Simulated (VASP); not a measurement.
A run of VASP 6.6.1:

The input INCAR:

```
SYSTEM = GaAs
PREC     = Accurate       ! precision mode
ENCUT    = 400            ! plane-wave cutoff, eV
EDIFF    = 1E-6           ! SCF threshold, eV
ISMEAR   = 0              ! smearing method
SIGMA    = 0.02           ! smearing width, eV
LREAL    = .FALSE.        ! projectors in reciprocal space
LASPH    = .TRUE.         ! aspherical terms in the spheres
NELM     = 120            ! most SCF steps
ALGO     = Normal         ! electronic algorithm
ISIF     = 2              ! what is computed and relaxed
LWAVE    = .FALSE.        ! write WAVECAR
LCHARG   = .TRUE.         ! write CHGCAR
LDIPOL   = .TRUE.       
IDIPOL   = 3            
DIPOL    = 0.5 0.5 0.500
GGA      = PE             ! functional
LELF     = .TRUE.         ! ELF
LVHAR    = .TRUE.       
LVACPOTAV= .TRUE.       
NBANDS   = 16             ! bands
GGA_COMPAT= .FALSE.      
NELMDL   = -8
```

Contents of KPOINTS:

```
regular mesh
0
G
  9 9 1
  0 0 0
```

The input POSCAR:

```
GaAs
1.0
    4.0520000000      0.0000000000      0.0000000000
   -2.0260000000      3.5091349361      0.0000000000
    0.0000000000      0.0000000000     28.0000000000
Ga As
1 1
Direct
    0.3333333333      0.6666666667      0.5178571429
    0.6666666667      0.3333333333      0.4821428571
```

Potentials or basis: VASP PAW PBE potentials, release 64 (Ga_d, As).

The run is started by

```console
$ cat potpaw_PBE.64/Ga_d/POTCAR potpaw_PBE.64/As/POTCAR > POTCAR
$ mpirun -np 1 vasp_std > vasp.out
```

Hardware: 1 thread of Intel Xeon 8481C (shared host).

Question: Estimate the wall time of this run.

Answer: Run time: 98 s on 1 thread of Intel Xeon 8481C (shared host), peak memory 0.4 GiB. Counts: scf iterations 25, k points 12.
